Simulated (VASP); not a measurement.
Crystal: VO2.

```
V O
1.0
     4.59560    0.00000    0.00000
     0.00000    4.59560    0.00000
     0.00000    0.00000    3.10416
V O
2 4
Cartesian
  2.2978 2.2978 1.5521
  0.0000 0.0000 0.0000
  0.9208 3.6748 1.5521
  3.6748 0.9208 1.5521
  3.2186 3.2186 0.0000
  1.3770 1.3770 0.0000
```

Base run:

| Property | Result |
| --- | --- |
| Program | VASP 6.6.1 |
| Functional | RPBE |
| Potentials or basis | VASP PAW PBE potentials, release 64 (V_sv, O) |
| Cutoff | 600 eV |
| k mesh | 6 × 6 × 9 |
| Occupations | fermi-dirac, width 0.05 eV |
| Spin | collinear spin, ferromagnetic start |
| Starting moments | [2.0, 2.0, 0.0, 0.0, 0.0, 0.0] μB |

Its results: band gap on the k mesh zero (filled and empty bands overlap); pressure -13.6 GPa; net moment 2.00 μB per cell; site moments V +1.14; O -0.09 μB; largest force 0.232 eV/Å.

Task: After a change of settings the same cell gave: band gap on the k mesh zero (filled and empty bands overlap); pressure -31.5 GPa; net moment 2.00 μB per cell; site moments V +1.05; O -0.06 μB; largest force 0.339 eV/Å. Which change was it?
A. functional from RPBE to LDA; potentials or basis from VASP PAW PBE potentials, release 64 (V_sv, O) to VASP PAW LDA potentials, release 64 (V_sv, O)
B. functional from RPBE to PBE exchange alone
C. functional from RPBE to revPBE; dispersion from none to D3(BJ)

Result: A.

Caveats: semilocal functionals often make such compounds metallic where correlation or magnetic order opens a gap, which also shifts bond lengths; the stress differs along the axes, from -23 to -9 GPa (at least some runs); the PAW data sets were made with another functional, which shifts forces and pressure a little (at least some runs); the stress differs along the axes, from -44 to -25 GPa (at least some runs).

Time and hardware: 4 timed runs behind this (inputs of 6 atoms) took 5.1 to 10 min of wall time each, on one MPI rank of Intel Xeon Platinum 8375C (Ice Lake) or virtual AMD Turin. For example: LDA single point, 5.1 min; RPBE single point, 6.5 min; revPBE+D3(BJ) single point, 10 min. Launch command: `mpirun -np 1 vasp_std > vasp.out`. The times give a sense of scale, and aren't a controlled comparison. The hosts were shared, so the times are rough.
